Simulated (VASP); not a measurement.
# ZnCdTeS4 (P-6m2) in VASP: single point with PBE

Aim: the single point of ZnCdTeS4 with PBE.

All numbers are computed with VASP 6.6.1; they aren't measurements. Logs are shortened: lines on timing, memory, paths and dates and some standing lists are left out, and cuts for length are marked.

### Step 1. The cell of the first run

The structure is hexagonal, space group P-6m2 (No. 187). Conventional cell: a = 5.116 Å, b = 5.116 Å, c = 7.412 Å, α = 90.00°, β = 90.00°, γ = 120.00°. Zn (site symmetry -6m2) has 3 Te at 2.95 Å and 2 Cd at 3.71 Å and 12 S at 3.95 to 4.01 Å within 4.1 Å. Cd (site symmetry -6m2) has 12 S at 3.12 to 3.15 Å and 2 Zn at 3.71 Å within 4.1 Å. Within 3.5 Å of Te (site symmetry -6m2) lie 2 S at 2.62 Å and 3 Zn at 2.95 Å. S (site symmetry 3m) has 1 S at 1.99 Å within 2.6 Å. S (site symmetry 3m) has 4 S at 2.17 to 2.95 Å and 1 Te at 2.62 Å within 3.0 Å.

The cell was generated, and may not be a known phase.

### Step 2. Single point, PBE

INCAR reads:

```
SYSTEM = ZnCdTeS4
  PREC = Accurate
  ENCUT = 500
  EDIFF = 1E-6
  ISMEAR = 0
  SIGMA = 0.15
  LREAL = .FALSE.
  LASPH = .TRUE.
  NELM = 120
  ALGO = Normal
  ISIF = 2
  LWAVE = .FALSE.
  LCHARG = .TRUE.
  GGA = PE
  LELF = .TRUE.
  LVHAR = .TRUE.
  NBANDS = 36
  GGA_COMPAT = .FALSE.
```

KPOINTS reads:

```
regular mesh
0
G
  3 3 2
  0 0 0
```

POSCAR reads:

```
ZnCdTeS4
1.0
    5.1155142094      0.0000000029      0.0000000000
   -2.5577571072      4.4301652574      0.0000000000
    0.0000000000      0.0000000000      7.4122277553
Zn Cd Te S
1 1 1 4
Direct
    0.3333333333      0.6666666667      0.0000000000
    0.3333333333      0.6666666667      0.5000000000
    0.6666666667      0.3333333333      0.0000000000
    0.0000000000      0.0000000000      0.6339934463
    0.0000000000      0.0000000000      0.3660065537
    0.6666666667      0.3333333333      0.6467009853
    0.6666666667      0.3333333333      0.3532990147
```

Potentials or basis: VASP PAW PBE potentials, release 64 (Zn, Cd, Te, S).

Command:

```bash
> cat potpaw_PBE.64/Zn/POTCAR potpaw_PBE.64/Cd/POTCAR potpaw_PBE.64/Te/POTCAR potpaw_PBE.64/S/POTCAR > POTCAR
> mpirun -np 1 vasp_std > vasp.out
```

OUTCAR:

```text
SYSTEM = ZnCdTeS4
   PREC = Accurate
   ENCUT = 500
   EDIFF = 1E-6
   ISMEAR = 0
   LREAL = .FALSE.
   LASPH = .TRUE.
   NELM = 120
   ISIF = 2
   GGA = PE

 ion  position               nearest neighbor table
   1  0.333  0.667  0.000-   3 2.95   3 2.95   3 2.95
   2  0.333  0.667  0.500-   4 3.12   5 3.12   4 3.12   5 3.12   4 3.12   5 3.12   6 3.15   7 3.15
                             6 3.15   7 3.15   6 3.15   7 3.15
   3  0.667  0.333  0.000-   6 2.62   7 2.62   1 2.95   1 2.95   1 2.95
   4  0.000  0.000  0.634-   5 1.99   2 3.12   2 3.12   2 3.12
   5  0.000  0.000  0.366-   4 1.99   2 3.12   2 3.12   2 3.12
   6  0.667  0.333  0.647-   7 2.17   3 2.62   2 3.15   2 3.15   2 3.15
   7  0.667  0.333  0.353-   6 2.17   3 2.62   2 3.15   2 3.15   2 3.15

  LATTYP: Found a hexagonal cell.
 ALAT       =     5.1155142094
 C/A-ratio  =     1.4489702212

  Lattice vectors:

 A1 = (   5.1155142094,   0.0000000029,   0.0000000000)
 A2 = (  -2.5577571072,   4.4301652574,   0.0000000000)
 A3 = (   0.0000000000,   0.0000000000,   7.4122277553)

Analysis of symmetry for initial positions (statically):
=====================================================================
 Subroutine PRICEL returns:
 Original cell was already a primitive cell.

 Routine SETGRP: Setting up the symmetry group for a
 hexagonal supercell.

 Subroutine GETGRP returns: Found 12 space group operations
 (whereof 12 operations were pure point group operations)
 out of a pool of 24 trial point group operations.

The static configuration has the point symmetry D_3h.

Analysis of symmetry for dynamics (positions and initial velocities):
=====================================================================
 Subroutine PRICEL returns:
 Original cell was already a primitive cell.

 Routine SETGRP: Setting up the symmetry group for a
 hexagonal supercell.

 Subroutine GETGRP returns: Found 12 space group operations
 (whereof 12 operations were pure point group operations)
 out of a pool of 24 trial point group operations.

The dynamic configuration has the point symmetry D_3h.

 Subroutine INISYM returns: Found 12 space group operations
 (whereof 12 operations are pure point group operations),
 and found     1 'primitive' translations

----------------------------------------------------------------------------------------

                                     Primitive cell

  volume of cell :     167.9802

  direct lattice vectors                    reciprocal lattice vectors
     5.115514209  0.000000003  0.000000000     0.195483769  0.112862607  0.000000000
    -2.557757107  4.430165257  0.000000000    -0.000000000  0.225725214  0.000000000
     0.000000000  0.000000000  7.412227755     0.000000000  0.000000000  0.134912206

  length of vectors
     5.115514209  5.115514209  7.412227755     0.225725214  0.225725214  0.134912206

  position of ions in fractional coordinates (direct lattice)
     0.333333333  0.666666667  0.000000000
     0.333333333  0.666666667  0.500000000
     0.666666667  0.333333333  0.000000000
     0.000000000  0.000000000  0.633993446
     0.000000000  0.000000000  0.366006554
     0.666666667  0.333333333  0.646700985
     0.666666667  0.333333333  0.353299015

  ion indices of the primitive-cell ions
   primitive index   ion index
                 1           1
                 2           2
                 3           3
                 4           4
                 5           5
                 6           6
                 7           7

----------------------------------------------------------------------------------------

 KPOINTS: regular mesh

Automatic generation of k-mesh.
 Grid dimensions read from file:
 generate k-points for:    3    3    2

 Generating k-lattice:

  Cartesian coordinates                     Fractional coordinates (reciprocal lattice)
     0.065161256  0.037620869  0.000000000     0.333333333  0.000000000  0.000000000
    -0.000000000  0.075241738  0.000000000     0.000000000  0.333333333  0.000000000
     0.000000000  0.000000000  0.067456103     0.000000000  0.000000000  0.500000000

  Length of vectors
     0.075241738  0.075241738  0.067456103

  Shift w.r.t. Gamma in fractional coordinates (k-lattice)
     0.000000000  0.000000000  0.000000000

 Subroutine IBZKPT returns following result:
 ===========================================

 Found      6 irreducible k-points:

 Following reciprocal coordinates:
            Coordinates               Weight
  0.000000  0.000000  0.000000      1.000000
  0.333333  0.000000  0.000000      6.000000
  0.333333  0.333333  0.000000      2.000000
  0.000000  0.000000  0.500000      1.000000
  0.333333  0.000000  0.500000      6.000000
  0.333333  0.333333  0.500000      2.000000
   k-points           NKPTS =      6   k-points in BZ     NKDIM =      6   number of bands    NBANDS=     36
   number of dos      NEDOS =    301   number of ions     NIONS =      7
   total plane-waves  NPLWV =  86400
   dimension x,y,z NGX =    40 NGY =   40 NGZ =   54
   dimension x,y,z NGXF=    80 NGYF=   80 NGZF=  108
   ions per type =               1   1   1   4
   NGX,Y,Z   is equivalent  to a cutoff of  13.00, 13.00, 12.11 a.u.
   NGXF,Y,Z  is equivalent  to a cutoff of  26.00, 26.00, 24.22 a.u.
 SYSTEM =  ZnCdTeS4
   PREC   = accura    normal or accurate (medium, high low for compatibility)
   ISTART =      0    job   : 0-new  1-cont  2-samecut
   ICHARG =      2    charge: 1-file 2-atom 10-const
   ISPIN  =      1    spin polarized calculation?
   LNONCOLLINEAR =      F non collinear calculations
   LSORBIT =      F    spin-orbit coupling
   LASPH  =      T    aspherical Exc in radial PAW
   ENCUT  =  500.0 eV  36.75 Ry    6.06 a.u.   9.33  9.33 13.51*2*pi/ulx,y,z
   NELM   =    120;   NELMIN=  2; NELMDL= -5     # of ELM steps
   EDIFF  = 0.1E-05   stopping-criterion for ELM
   LREAL  =      F    real-space projection
   EDIFFG = 0.1E-04   stopping-criterion for IOM
   NSW    =      0    number of steps for IOM
   IBRION =     -1    ionic relax: 0-MD 1-quasi-New 2-CG
   NFREE  =      0    steps in history (QN), initial steepest desc. (CG)
   ISIF   =      2    stress and relaxation
   ISYM   =      2    0-nonsym 1-usesym 2-fastsym
   POTIM  = 0.5000    time-step for ionic-motion
   TEBEG  =    0.0;   TEEND  =   0.0 temperature during run
   PSTRESS=    0.0 pullay stress
   NELECT =      54.0000    total number of electrons
   NUPDOWN=      -1.0000    fix difference up-down
   EMIN   =  10.00;   EMAX   =-10.00  energy-range for DOS
   EFERMI =   0.00;   METHOD = LEGACY
   ISMEAR =     0;   SIGMA  =   0.15  broadening in eV -4-tet -1-fermi 0-gaus
   EFERMI_NEDOS =   21; number of points for ismear=-14 and -15
   IALGO  =     38    algorithm
   IMIX   =      4    mixing-type and parameters
     AMIX     =   0.40;   BMIX     =  1.00
     AMIX_MAG =   1.60;   BMIX_MAG =  1.00
  volume/ion in A,a.u.               =      24.00       161.94
  Fermi-wavevector in a.u.,A,eV,Ry     =   1.121468  2.119267 17.111908  1.257690
  Thomas-Fermi vector in A             =   2.258121
   LORBIT       =      0    0 simple, 1 ext, 2 COOP (PROOUT), +10 PAW based schemes
   GGA     = PE    functional components
   LHFCALC =     F    Hartree Fock is set to
   AEXX    =    0.0000 exact exchange contribution
   IVDW    =     0    specifies the selected vdW correction
   LEPSILON=     F    determine dielectric tensor
   LRPA    =     F    only Hartree local field effects (RPA)
 non-spin polarized calculation
 Gauss-broadening in eV      SIGMA  =   0.15
  energy-cutoff  :      500.00
  volume of cell :      167.98
 maximum number of plane-waves:      4300
 NGX is ok and might be reduce to    40

 number of electron      53.9999977 magnetization

 Free energy of the ion-electron system (eV)
  ---------------------------------------------------
  ext. energy  EPLUGINS =         0.00000000
  ---------------------------------------------------
  free energy    TOTEN  =       -19.47433556 eV

  energy without entropy =      -19.43297767  energy(sigma->0) =      -19.45365662

 E-fermi :   3.9240     XC(G=0):  -9.3684

 val. band max:        3.7943834180   @ k =   0.3333   0.3333   0.5000
 cond. band min:       3.9403790873   @ k =   0.3333   0.0000   0.0000
 fundamental gap:      0.1459956693
 Fermi energy:         3.9239514789

 k-point     1 :       0.0000    0.0000    0.0000
  band No.  band energies     occupation
      1     -12.3921      2.00000
      2     -10.4530      2.00000
      3      -8.5662      2.00000
      4      -7.7698      2.00000
      5      -6.3260      2.00000
      6      -4.5983      2.00000
[... 28 lines left out ...]
     35       9.9805      0.00000
     36      10.0217      0.00000

 k-point     2 :       0.3333    0.0000    0.0000
  band No.  band energies     occupation
      1     -12.1068      2.00000
      2     -10.8498      2.00000
      3      -8.2967      2.00000
      4      -7.6640      2.00000
      5      -6.8031      2.00000
      6      -4.4660      2.00000
[... 28 lines left out ...]
     35       8.5980      0.00000
     36       9.5752      0.00000

 k-point     3 :       0.3333    0.3333    0.0000
  band No.  band energies     occupation
      1     -11.8903      2.00000
      2     -11.1067      2.00000
      3      -8.0713      2.00000
      4      -7.6036      2.00000
      5      -7.1416      2.00000
      6      -4.4329      2.00000
[... 28 lines left out ...]
     35       9.8549      0.00000
     36       9.9805      0.00000

 k-point     4 :       0.0000    0.0000    0.5000
  band No.  band energies     occupation
      1     -12.3650      2.00000
      2     -10.3388      2.00000
      3      -9.3715      2.00000
      4      -6.9822      2.00000
      5      -5.6782      2.00000
      6      -4.5967      2.00000
[... 28 lines left out ...]
     35       8.6161      0.00000
     36       8.6294      0.00000

 k-point     5 :       0.3333    0.0000    0.5000
  band No.  band energies     occupation
      1     -12.0890      2.00000
      2     -10.7432      2.00000
      3      -9.1863      2.00000
      4      -7.0714      2.00000
      5      -5.8735      2.00000
      6      -4.4653      2.00000
[... 28 lines left out ...]
     35       8.6510      0.00000
     36       8.9303      0.00000

 k-point     6 :       0.3333    0.3333    0.5000
  band No.  band energies     occupation
      1     -11.8890      2.00000
      2     -10.9896      2.00000
      3      -9.0752      2.00000
      4      -7.1592      2.00000
      5      -5.9576      2.00000
      6      -4.4297      2.00000
[... 28 lines left out ...]
     35       9.0108      0.00000
     36       9.1361      0.00000

------------------------ aborting loop because EDIFF is reached ----------------------------------------

  FORCE on cell =-STRESS in cart. coord.  units (eV):
  Direction    XX          YY          ZZ          XY          YZ          ZX
  --------------------------------------------------------------------------------------
  -------------------------------------------------------------------------------------
  Total        0.0382035      0.0382035     -0.6340536      0.0000000      0.0000000     -0.0000000
  in kB        0.3643814      0.3643814     -6.0475378      0.0000000      0.0000000     -0.0000000
  external PRESSURE =      -1.7729250 kB  Pullay stress =       0.0000000 kB

 VOLUME and BASIS-vectors are now :
 -----------------------------------------------------------------------------
  energy-cutoff  :      500.00
  volume of cell :      167.98
      direct lattice vectors                 reciprocal lattice vectors
     5.115514209  0.000000003  0.000000000     0.195483769  0.112862607  0.000000000
    -2.557757107  4.430165257  0.000000000    -0.000000000  0.225725214  0.000000000
     0.000000000  0.000000000  7.412227755     0.000000000  0.000000000  0.134912206

 POSITION                                       TOTAL-FORCE (eV/Angst)
 -----------------------------------------------------------------------------------
     -0.00000      2.95344      0.00000        -0.000000      0.000000     -0.000000
     -0.00000      2.95344      3.70611         0.000000     -0.000000     -0.000000
      2.55776      1.47672      0.00000         0.000000     -0.000000     -0.000000
      0.00000      0.00000      4.69930         0.000000     -0.000000     -0.197515
      0.00000      0.00000      2.71292         0.000000     -0.000000      0.197515
      2.55776      1.47672      4.79349         0.000000     -0.000000     -0.032428
      2.55776      1.47672      2.61873         0.000000     -0.000000      0.032428
 -----------------------------------------------------------------------------------
    total drift:                               -0.000003      0.000002     -0.000000

  FREE ENERGIE OF THE ION-ELECTRON SYSTEM (eV)
  ---------------------------------------------------
  free  energy   TOTEN  =       -19.4743355647 eV

  energy  without entropy=      -19.4329776735  energy(sigma->0) =      -19.45365662
```

Run time: 35 s. Hardware: 1 thread of Intel Xeon 8481C, shared host; peak memory 0.3 GiB.

What came out:

```yaml
Free_energy: -19.4743 eV
Pressure: -0.2 GPa
Largest_force: 0.198 eV/Å
Band_gap_on_the_k_mesh: zero (bands 27 and 28 overlap by 1.04 eV)
```

Forces on the atoms (eV/Å):
```
Zn   0.000  0.000  0.000
Cd   0.000  0.000  0.000
Te   0.000  0.000  0.000
S    0.000  0.000 -0.198
S    0.000  0.000  0.198
S    0.000  0.000 -0.032
S    0.000  0.000  0.032
```

Levels at points of the mesh, in eV from the Fermi level:
```csv
k point,band 25,band 26,band 27,band 28,band 29,band 30
"(0.00, 0.00, 0.00)",-1.95,-1.73,-1.73,-0.48,0.05,0.05
"(0.00, 0.00, 0.50)",-1.51,-1.51,-1.37,0.32,0.32,1.20
```

Caveat: the k points lie up to 0.47 Å⁻¹ apart, too coarse for converged energies and pressures of a metal; spin-orbit coupling is left out, which moves the levels of the heavy elements.

The gap in the log of VASP goes by the Fermi energy; the results here count the filled bands.